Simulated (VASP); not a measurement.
Runs of VASP 6.6.1 on HfMo. The structure is that of space group Cmmm (No. 65), or close to it. The cells are those of the table. 

```csv
task,cell,cutoff (eV),gap on the mesh (eV),pressure (GPa)
single point,"a = 2.910, b = 2.910, c = 4.399 Å, angles 90.0, 90.0, 111.2°, 2 atoms",520,none,(a)
single point,"a = 2.861, b = 2.861, c = 4.348 Å, angles 90.0, 90.0, 111.4°, 2 atoms",520,none,19.7
single point,"a = 2.820, b = 2.820, c = 4.303 Å, angles 90.0, 90.0, 111.5°, 2 atoms",520,none,29.7
relaxation of cell and atoms,"relaxed from a = 2.984, b = 2.984, c = 4.447 Å, angles 90.0, 90.0, 111.9°, 2 atoms",600,none,0.0
single point,"a = 2.940, b = 2.940, c = 4.427 Å, angles 90.0, 90.0, 111.1°, 2 atoms",520,none,4.7
single point,"a = 2.973, b = 2.973, c = 4.459 Å, angles 90.0, 90.0, 111.1°, 2 atoms",520,none,(b)
relaxation of cell and atoms,"relaxed to 2 GPa from a = 2.984, b = 2.984, c = 4.447 Å, angles 90.0, 90.0, 111.9°, 2 atoms",600,none,2.0
single point,"a = 2.959, b = 2.959, c = 4.447 Å, angles 90.0, 90.0, 111.1°, 2 atoms",520,none,1.7
```

Alike in all rows: level PBE; potentials or basis VASP PAW PBE potentials, release 64 (Hf_pv, Mo_sv); no spin polarisation; k mesh 10 × 10 × 6; smearing fermi-dirac 0.05 eV.

**Question.** Estimate the missing entries.

**Answer.** (a) 9.7; (b) -0.3.

Caveats: spin-orbit coupling is left out, which moves the levels of the heavy elements; the cell stands under pressure (at least some runs); the cell is relaxed towards a set pressure, so the run minimises the enthalpy, not the energy (at least some runs).

A k mesh can miss the band edges, and the runs leave out spin-orbit coupling on Hf, Mo.

A gap of «none» marks levels without a gap at the run's occupations.

Wall time of the runs with 2 atoms in the input: PBE single point (6 runs), 90 s to 2.3 min each; PBE cell relaxation (2 runs), 5 to 5.6 min each. They ran on one MPI rank of AMD EPYC 7R13. Launch command: `mpirun -np 1 vasp_std > vasp.out`. This isn't a like-for-like benchmark. The hosts were shared, so the times are rough.
